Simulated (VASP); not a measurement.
# SmBeB4 (P6/mmm) in VASP: further runs

Runs on SmBeB4. Level: PBE. Tasks: single point, relaxation of cell and atoms.

Everything below comes from runs of VASP 6.6.1. Logs are shortened: lines on timing, memory, paths and dates and some standing lists are left out, and cuts for length are marked.

**1. The cell of the first run**

Symmetry: P6/mmm, No. 191, hexagonal system. The conventional cell has a = 3.143 Å, b = 3.143 Å, c = 6.718 Å, α = 90.00°, β = 90.00°, γ = 120.00°. Sm (site symmetry 6/mmm) has 12 B at 2.43 Å and 6 Sm at 3.14 Å within 3.2 Å. Within 3.3 Å of Be (site symmetry 6/mmm) lie 12 B at 2.51 Å and 6 Be at 3.14 Å. Within 2.4 Å of B (site symmetry 3m) lie 3 B at 1.81 Å.

**2. Single point, PBE**

Input file INCAR:

```
PREC     = Accurate       # precision mode
ENCUT    = 520            # plane-wave cutoff, eV
EDIFF    = 1E-7           # SCF threshold, eV
ISMEAR   = 0              # smearing method
SIGMA    = 0.1            # smearing width, eV
LREAL    = False          # projectors in reciprocal space
LASPH    = True           # aspherical terms in the spheres
NELM     = 60             # most SCF steps
ALGO     = Normal         # electronic algorithm
ISIF     = 2              # what is computed and relaxed
LWAVE    = False          # write WAVECAR
LCHARG   = True           # write CHGCAR
GGA      = PE             # functional
LELF     = True           # ELF
LVHAR    = True         
NBANDS   = 24             # bands
```

Input file KPOINTS:

```
regular mesh
0
Gamma
  6 6 4
```

Input file POSCAR:

```
SmBeB4
1.0
    3.1425963700      0.0000000000      0.0000000000
   -1.5712981800      2.7215682900      0.0000000000
    0.0000000000      0.0000000000      6.7182204200
Sm Be B
1 1 4
Direct
    0.0000000000      0.0000000000      0.5000000000
    0.0000000000      0.0000000000      0.0000000000
    0.3333333300      0.6666666700      0.7407687300
    0.3333333300      0.6666666700      0.2592312700
    0.6666666700      0.3333333300      0.7407687300
    0.6666666700      0.3333333300      0.2592312700
```

Potentials or basis: VASP PAW PBE potentials, release 64 (Sm, Be, B).

Started as:

```
$ cat potpaw_PBE.64/Sm/POTCAR potpaw_PBE.64/Be/POTCAR potpaw_PBE.64/B/POTCAR > POTCAR
$ mpirun -np 1 vasp_std > vasp.out
```

OUTCAR:

```text
PREC = Accurate
   ENCUT = 520
   EDIFF = 1E-7
   ISMEAR = 0
   LREAL = False
   LASPH = True
   NELM = 60
   ISIF = 2
   GGA = PE

 ion  position               nearest neighbor table
   1  0.000  0.000  0.500-   3 2.43   4 2.43   5 2.43   6 2.43   3 2.43   4 2.43   5 2.43   6 2.43
                             5 2.43   6 2.43   3 2.43   4 2.43
   2  0.000  0.000  0.000-
   3  0.333  0.667  0.741-   5 1.81   5 1.81   5 1.81   1 2.43   1 2.43   1 2.43
   4  0.333  0.667  0.259-   6 1.81   6 1.81   6 1.81   1 2.43   1 2.43   1 2.43
   5  0.667  0.333  0.741-   3 1.81   3 1.81   3 1.81   1 2.43   1 2.43   1 2.43
   6  0.667  0.333  0.259-   4 1.81   4 1.81   4 1.81   1 2.43   1 2.43   1 2.43

  LATTYP: Found a hexagonal cell.
 ALAT       =     3.1425963700
 C/A-ratio  =     2.1377929677

  Lattice vectors:

 A1 = (   3.1425963700,   0.0000000000,   0.0000000000)
 A2 = (  -1.5712981800,   2.7215682900,   0.0000000000)
 A3 = (   0.0000000000,   0.0000000000,   6.7182204200)

Analysis of symmetry for initial positions (statically):
=====================================================================
 Subroutine PRICEL returns:
 Original cell was already a primitive cell.

 Routine SETGRP: Setting up the symmetry group for a
 hexagonal supercell.

 Subroutine GETGRP returns: Found 24 space group operations
 (whereof 24 operations were pure point group operations)
 out of a pool of 24 trial point group operations.

The static configuration has the point symmetry D_6h.

Analysis of symmetry for dynamics (positions and initial velocities):
=====================================================================
 Subroutine PRICEL returns:
 Original cell was already a primitive cell.

 Routine SETGRP: Setting up the symmetry group for a
 hexagonal supercell.

 Subroutine GETGRP returns: Found 24 space group operations
 (whereof 24 operations were pure point group operations)
 out of a pool of 24 trial point group operations.

The dynamic configuration has the point symmetry D_6h.

 Subroutine INISYM returns: Found 24 space group operations
 (whereof 24 operations are pure point group operations),
 and found     1 'primitive' translations

----------------------------------------------------------------------------------------

                                     Primitive cell

  volume of cell :      57.4595

  direct lattice vectors                    reciprocal lattice vectors
     3.142596370  0.000000000  0.000000000     0.318208221  0.183717601  0.000000000
    -1.571298180  2.721568290  0.000000000     0.000000000  0.367435204  0.000000000
     0.000000000  0.000000000  6.718220420     0.000000000  0.000000000  0.148848942

  length of vectors
     3.142596370  3.142596367  6.718220420     0.367435204  0.367435204  0.148848942

  position of ions in fractional coordinates (direct lattice)
     0.000000000  0.000000000  0.500000000
     0.000000000  0.000000000  0.000000000
     0.333333330  0.666666670  0.740768730
     0.333333330  0.666666670  0.259231270
     0.666666670  0.333333330  0.740768730
     0.666666670  0.333333330  0.259231270

  ion indices of the primitive-cell ions
   primitive index   ion index
                 1           1
                 2           2
                 3           3
                 4           4
                 5           5
                 6           6

----------------------------------------------------------------------------------------

 KPOINTS: regular mesh

Automatic generation of k-mesh.
 Grid dimensions read from file:
 generate k-points for:    6    6    4

 Generating k-lattice:

  Cartesian coordinates                     Fractional coordinates (reciprocal lattice)
     0.053034703  0.030619600  0.000000000     0.166666667  0.000000000  0.000000000
     0.000000000  0.061239201  0.000000000     0.000000000  0.166666667  0.000000000
     0.000000000  0.000000000  0.037212235     0.000000000  0.000000000  0.250000000

  Length of vectors
     0.061239201  0.061239201  0.037212235

  Shift w.r.t. Gamma in fractional coordinates (k-lattice)
     0.000000000  0.000000000  0.000000000

 Subroutine IBZKPT returns following result:
 ===========================================

 Found     21 irreducible k-points:

 Following reciprocal coordinates:
            Coordinates               Weight
  0.000000  0.000000  0.000000      1.000000
  0.166667  0.000000  0.000000      6.000000
  0.333333  0.000000  0.000000      6.000000
  0.500000  0.000000  0.000000      3.000000
  0.166667  0.166667  0.000000      6.000000
  0.333333  0.166667  0.000000     12.000000
[... 13 lines left out ...]
  0.333333  0.166667  0.500000     12.000000
  0.333333  0.333333  0.500000      2.000000
   k-points           NKPTS =     21   k-points in BZ     NKDIM =     21   number of bands    NBANDS=     24
   number of dos      NEDOS =    301   number of ions     NIONS =      6
   total plane-waves  NPLWV =  28800
   dimension x,y,z NGX =    24 NGY =   24 NGZ =   50
   dimension x,y,z NGXF=    48 NGYF=   48 NGZF=  100
   ions per type =               1   1   4
   NGX,Y,Z   is equivalent  to a cutoff of  12.70, 12.70, 12.37 a.u.
   NGXF,Y,Z  is equivalent  to a cutoff of  25.39, 25.39, 24.75 a.u.
 SYSTEM =  unknown system
   PREC   = accura    normal or accurate (medium, high low for compatibility)
   ISTART =      0    job   : 0-new  1-cont  2-samecut
   ICHARG =      2    charge: 1-file 2-atom 10-const
   ISPIN  =      1    spin polarized calculation?
   LNONCOLLINEAR =      F non collinear calculations
   LSORBIT =      F    spin-orbit coupling
   LASPH  =      T    aspherical Exc in radial PAW
   ENCUT  =  520.0 eV  38.22 Ry    6.18 a.u.   5.84  5.84 12.49*2*pi/ulx,y,z
   NELM   =     60;   NELMIN=  2; NELMDL= -5     # of ELM steps
   EDIFF  = 0.1E-06   stopping-criterion for ELM
   LREAL  =      F    real-space projection
   EDIFFG = 0.1E-05   stopping-criterion for IOM
   NSW    =      0    number of steps for IOM
   IBRION =     -1    ionic relax: 0-MD 1-quasi-New 2-CG
   NFREE  =      0    steps in history (QN), initial steepest desc. (CG)
   ISIF   =      2    stress and relaxation
   ISYM   =      2    0-nonsym 1-usesym 2-fastsym
   POTIM  = 0.5000    time-step for ionic-motion
   TEBEG  =    0.0;   TEEND  =   0.0 temperature during run
   PSTRESS=    0.0 pullay stress
   NELECT =      30.0000    total number of electrons
   NUPDOWN=      -1.0000    fix difference up-down
   EMIN   =  10.00;   EMAX   =-10.00  energy-range for DOS
   EFERMI =   0.00;   METHOD = LEGACY
   ISMEAR =     0;   SIGMA  =   0.10  broadening in eV -4-tet -1-fermi 0-gaus
   EFERMI_NEDOS =   21; number of points for ismear=-14 and -15
   IALGO  =     38    algorithm
   IMIX   =      4    mixing-type and parameters
     AMIX     =   0.40;   BMIX     =  1.00
     AMIX_MAG =   1.60;   BMIX_MAG =  1.00
  volume/ion in A,a.u.               =       9.58        64.63
  Fermi-wavevector in a.u.,A,eV,Ry     =   1.318240  2.491113 23.643623  1.737757
  Thomas-Fermi vector in A             =   2.448224
   LORBIT       =      0    0 simple, 1 ext, 2 COOP (PROOUT), +10 PAW based schemes
   GGA     = PE    functional components
   LHFCALC =     F    Hartree Fock is set to
   AEXX    =    0.0000 exact exchange contribution
   IVDW    =     0    specifies the selected vdW correction
   LEPSILON=     F    determine dielectric tensor
   LRPA    =     F    only Hartree local field effects (RPA)
 non-spin polarized calculation
 Gauss-broadening in eV      SIGMA  =   0.10
  energy-cutoff  :      520.00
  volume of cell :       57.46
 maximum number of plane-waves:      1560
 NGX is ok and might be reduce to    24
   NGX = 11   NGY = 11   NGZ = 25

 number of electron      30.0000002 magnetization

 Free energy of the ion-electron system (eV)
  ---------------------------------------------------
  ext. energy  EPLUGINS =         0.00000000
  ---------------------------------------------------
  free energy    TOTEN  =       -34.38276830 eV

  energy without entropy =      -34.29446983  energy(sigma->0) =      -34.33861907

 E-fermi :   6.0521     XC(G=0): -11.8640

 val. band max:        6.0428800198   @ k =   0.1667   0.1667   0.0000
 cond. band min:       6.0547395123   @ k =   0.1667   0.1667   0.2500
 fundamental gap:      0.0118594925
 Fermi energy:         6.0520749342

 k-point     1 :       0.0000    0.0000    0.0000
  band No.  band energies     occupation
      1     -32.8645      2.00000
      2     -13.7764      2.00000
      3     -11.3161      2.00000
      4     -11.3161      2.00000
      5      -6.0958      2.00000
      6      -3.3143      2.00000
[... 16 lines left out ...]
     23      10.9364      0.00000
     24      10.9364      0.00000

 k-point     2 :       0.1667    0.0000    0.0000
  band No.  band energies     occupation
      1     -32.7687      2.00000
      2     -13.5635      2.00000
      3     -12.2090      2.00000
      4     -11.4933      2.00000
      5      -5.5058      2.00000
      6      -3.1494      2.00000
[... 16 lines left out ...]
     23      10.9533      0.00000
     24      11.0373      0.00000

 k-point     3 :       0.3333    0.0000    0.0000
  band No.  band energies     occupation
      1     -32.5697      2.00000
      2     -13.6347      2.00000
      3     -13.0874      2.00000
      4     -11.8257      2.00000
      5      -4.0893      2.00000
      6      -2.9354      2.00000
[... 16 lines left out ...]
     23      10.6387      0.00000
     24      11.6359      0.00000

 k-point     4 :       0.5000    0.0000    0.0000
  band No.  band energies     occupation
      1     -32.4661      2.00000
      2     -14.2458      2.00000
      3     -12.8167      2.00000
      4     -11.9823      2.00000
      5      -2.9886      2.00000
      6      -2.1897      2.00000
[... 16 lines left out ...]
     23      10.4199      0.00000
     24      11.8620      0.00000

 k-point     5 :       0.1667    0.1667    0.0000
  band No.  band energies     occupation
      1     -32.6206      2.00000
      2     -13.2148      2.00000
      3     -13.1678      2.00000
      4     -11.9390      2.00000
      5      -4.5131      2.00000
      6      -2.9313      2.00000
[... 16 lines left out ...]
     23      10.8208      0.00000
     24      12.2872      0.00000

 k-point     6 :       0.3333    0.1667    0.0000
  band No.  band energies     occupation
      1     -32.4667      2.00000
      2     -13.9251      2.00000
      3     -12.8219      2.00000
      4     -12.4603      2.00000
      5      -2.7637      2.00000
      6      -2.7343      2.00000
[... 16 lines left out ...]
     23       9.8309      0.00000
     24      11.3699      0.00000
[... 298 lines left out ...]
 k-point    18 :       0.5000    0.0000    0.5000
  band No.  band energies     occupation
      1     -32.4661      2.00000
      2     -14.2450      2.00000
      3     -12.8182      2.00000
      4     -11.9821      2.00000
      5      -3.4426      2.00000
      6      -1.8260      2.00000
[... 16 lines left out ...]
     23      10.4833      0.00000
     24      10.9418      0.00000

 k-point    19 :       0.1667    0.1667    0.5000
  band No.  band energies     occupation
      1     -32.6206      2.00000
      2     -13.2196      2.00000
      3     -13.1668      2.00000
      4     -11.9388      2.00000
      5      -3.8882      2.00000
      6      -3.7049      2.00000
[... 16 lines left out ...]
     23      10.0182      0.00000
     24      11.4830      0.00000

 k-point    20 :       0.3333    0.1667    0.5000
  band No.  band energies     occupation
      1     -32.4667      2.00000
      2     -13.9244      2.00000
      3     -12.8236      2.00000
      4     -12.4599      2.00000
      5      -3.2720      2.00000
      6      -2.0121      2.00000
[... 16 lines left out ...]
     23      11.0059      0.00000
     24      12.4200      0.00000

 k-point    21 :       0.3333    0.3333    0.5000
  band No.  band energies     occupation
      1     -32.4146      2.00000
      2     -13.4537      2.00000
      3     -13.4537      2.00000
      4     -12.6841      2.00000
      5      -2.2450      2.00000
      6      -2.2450      2.00000
[... 16 lines left out ...]
     23      11.5992      0.00000
     24      13.5177      0.00000

------------------------ aborting loop because EDIFF is reached ----------------------------------------

  FORCE on cell =-STRESS in cart. coord.  units (eV):
  Direction    XX          YY          ZZ          XY          YZ          ZX
  --------------------------------------------------------------------------------------
  -------------------------------------------------------------------------------------
  Total        2.8900779      2.8900779      4.5573533      0.0000000      0.0000000      0.0000000
  in kB       80.5857121     80.5857121    127.0753141      0.0000001      0.0000000      0.0000000
  external PRESSURE =      96.0822461 kB  Pullay stress =       0.0000000 kB

 VOLUME and BASIS-vectors are now :
 -----------------------------------------------------------------------------
  energy-cutoff  :      520.00
  volume of cell :       57.46
      direct lattice vectors                 reciprocal lattice vectors
     3.142596370  0.000000000  0.000000000     0.318208221  0.183717601  0.000000000
    -1.571298180  2.721568290  0.000000000     0.000000000  0.367435204  0.000000000
     0.000000000  0.000000000  6.718220420     0.000000000  0.000000000  0.148848942

 POSITION                                       TOTAL-FORCE (eV/Angst)
 -----------------------------------------------------------------------------------
      0.00000      0.00000      3.35911        -0.000000      0.000000     -0.000000
      0.00000      0.00000      0.00000        -0.000000      0.000000     -0.000000
     -0.00000      1.81438      4.97665         0.000000      0.000000      2.471088
     -0.00000      1.81438      1.74157         0.000000      0.000000     -2.471088
      1.57130      0.90719      4.97665        -0.000000      0.000000      2.471088
      1.57130      0.90719      1.74157         0.000000     -0.000000     -2.471088
 -----------------------------------------------------------------------------------
    total drift:                                0.000000     -0.000000     -0.000000

  FREE ENERGIE OF THE ION-ELECTRON SYSTEM (eV)
  ---------------------------------------------------
  free  energy   TOTEN  =       -34.3827683049 eV

  energy  without entropy=      -34.2944698301  energy(sigma->0) =      -34.33861907
```

It took 72 s on 1 thread of Intel Xeon 6975P-C (Granite Rapids), shared host; peak memory 0.2 GiB.

What came out:

```
Free energy            : -34.3828 eV
Pressure               : 9.6 GPa
Largest force          : 2.471 eV/Å
Band gap on the k mesh : zero (band 15 reaches 6.06 eV, above the bottom of band 16 at 5.87 eV)
```

Forces in eV/Å, atoms in the order of the input:
```
Sm   0.000  0.000  0.000
Be   0.000  0.000  0.000
B    0.000  0.000  2.471
B    0.000  0.000 -2.471
B    0.000  0.000  2.471
B    0.000  0.000 -2.471
```

Caveat: the k points lie up to 0.38 Å⁻¹ apart; spin-orbit coupling is left out, which moves the levels of the heavy elements; without U or exact exchange the f levels are misplaced, which can close gaps and shift moments and volumes; forces of over 1 eV/Å act on the atoms, so gaps and moduli don't describe the material at rest.

[end of part 1 of 3]
